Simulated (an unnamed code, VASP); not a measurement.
## HfW in VASP and in the unnamed code

```xyz
2
Lattice="2.9118 0.0000 0.0000 -1.4559 2.5217 0.0000 0.0000 0.0000 5.1261" Properties=species:S:1:pos:R:3 pbc="T T T"
Hf    1.4559    0.8406    0.0000
W     0.0000    0.0000    2.5631
```

Alike in both runs: functional PBE; k mesh 21 × 21 × 12; occupations gaussian, width 0.1 eV; no spin polarisation.

The unnamed code relaxed the structure, and its values are those at the end. VASP's run is a single point on that final structure, the one shown.

```csv
,VASP,unnamed code
version,VASP 6.6.1,unnamed code
potentials or method,"VASP PAW PBE potentials, release 64 (Hf_pv, W_sv)","scalar-relativistic, plane waves, PAW"
plane-wave cutoff (eV),520,420
valence electrons in the cell,24,40
```

|  | VASP | unnamed code | unnamed code less VASP |
| --- | --- | --- | --- |
| gap on the k mesh at the Fermi level (eV) | none | none | - |
| pressure (GPa) | -0.3 | 0.0 | +0.29 |

A gap of «none» marks a metal or a gap that the smearing closes. VASP's potentials hold 24 valence electrons a cell and the unnamed code's 40, so a difference there can come from the potentials and not from the codes.

Spin-orbit coupling is off throughout.
